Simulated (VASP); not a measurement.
Input of a VASP 6.6.1 run:

Contents of INCAR:

```
PREC = Accurate ; ENCUT = 450
EDIFF = 1E-7 ; ISMEAR = 0
SIGMA = 0.05 ; LREAL = False
LASPH = True ; NELM = 120
ALGO = Normal ; ISIF = 2
LWAVE = False ; LCHARG = False
LDIPOL = True ; IDIPOL = 3
DIPOL = 0.5 0.5 0.348 ; GGA = PE
IVDW = 12 ; IBRION = 2
NSW = 40 ; EDIFFG = -0.003
GGA_COMPAT = False ; NELMIN = 4
NELMDL = -8
```

File KPOINTS:

```
regular mesh
0
Gamma
  6 6 1
```

The input POSCAR:

```
GaSb
1.0
    4.3491655765      0.0000000000      0.0000000000
   -2.1745827882      3.7664878745      0.0000000000
    0.0000000000      0.0000000000     18.9102903910
Ga Sb
2 2
Selective dynamics
Direct
    0.3333333333      0.6666666667      0.2886438535  F F T
    0.2222222222      1.6666666667      0.4618889847  F F T
    0.6666666667      0.3333333333      0.2379656741  F F F
    0.5555555556      1.3333333333      0.4028114616  F F T
```

Potentials or basis: VASP PAW PBE potentials, release 64 (Ga_d, Sb).

Command:

```bash
$ cat potpaw_PBE.64/Ga_d/POTCAR potpaw_PBE.64/Sb/POTCAR > POTCAR
$ mpirun -np 1 vasp_std > vasp.out
```

**Question.** What does it give for the band gap on the k mesh?

**Answer.** Zero (bands 18 and 19 overlap by 0.43 eV).

**Question.** Estimate the energy gained by relaxing.

**Answer.** 8.5 meV/atom.

**Question.** What does it give for the dispersion energy per atom?

**Answer.** -0.234 eV.

The path:
| step | energy change (eV) | largest force on free atoms (eV/Å) | pressure (GPa) |
| --- | --- | --- | --- |
| 1 | 0.0000 | 0.3494 | -0.18 |
| 2 | -0.0085 | 0.3032 | -0.20 |
| 3 | -0.0269 | 0.1573 | -0.24 |
| 4 | -0.0265 | 0.1923 | -0.24 |
| 5 | -0.0333 | 0.0546 | -0.25 |
| 6 | -0.0334 | 0.0540 | -0.25 |
| 7 | -0.0337 | 0.0395 | -0.26 |
| 8 | -0.0340 | 0.0213 | -0.30 |
| 9 | -0.0341 | 0.0123 | -0.31 |
| 10 | -0.0341 | 0.0008 | -0.33 |

Caveat: the cell differs from its parent crystal (layers slid over each other); spin-orbit coupling is left out, which moves the levels of the heavy elements.

Timing: the PBE+D3(BJ) relaxation behind this (4 atoms in its input) took 25 min of wall time on one MPI rank of Intel Xeon 8259CL. The host was shared with other jobs, which can slow a run.
